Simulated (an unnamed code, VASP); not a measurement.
## Ga2Te2S in VASP and in the unnamed code

```xyz
5
Lattice="5.0031 0.0000 0.0000 0.0000 5.0031 0.0000 0.0000 0.0000 6.2054" Properties=species:S:1:pos:R:3 pbc="T T T"
Ga    2.5015    0.0000    0.2545
Ga    0.0000    2.5015    0.2545
Te    0.0000    0.0000    1.8577
Te    0.0000    0.0000    4.8566
S     2.5015    2.5015    0.2588
```

Alike in both runs: functional PBE; k mesh 4 × 4 × 4; occupations gaussian, width 0.1 eV; no spin polarisation.

The unnamed code relaxed the structure, and its values are those at the end. VASP's run is a single point on that final structure, the one shown.

|  | VASP | unnamed code |
| --- | --- | --- |
| version | VASP 6.6.1 | unnamed code |
| potentials or method | VASP PAW PBE potentials, release 64 (Ga_d, Te, S) | scalar-relativistic, plane waves, PAW |
| plane-wave cutoff (eV) | 520 | 420 |
| valence electrons in the cell | 44 | 64 |

|  | VASP | unnamed code | unnamed code less VASP |
| --- | --- | --- | --- |
| gap on the k mesh at the Fermi level (eV) | none | none | - |
| pressure (GPa) | 0.0 | 0.0 | -0.01 |

A gap of «none» marks a metal or a gap that the smearing closes. VASP's potentials hold 44 valence electrons a cell and the unnamed code's 64, so a difference there can come from the potentials and not from the codes.

Spin-orbit coupling is off throughout.

Time and hardware:

|  | VASP | unnamed code |
| --- | --- | --- |
| wall time | not given | 187 s |
| run on | 1 core | 1 thread |
| processor | Intel Xeon Platinum 8488C (Sapphire Rapids) | Intel Xeon at 2.5 GHz (Skylake/Cascade Lake) |
| launch command | `mpirun -np 1 vasp_std > vasp.out` | `dft run input.yaml --threads 1 --pin off --max-ram 2560MiB --backend cpu --events-out ev --progress --plain --runs-dir out` |

Each run was timed once on a shared host, so it is rough. The unnamed code's time covers its whole relaxation, of 10 steps. The unnamed code was a development build. These times show the scale of the cost.
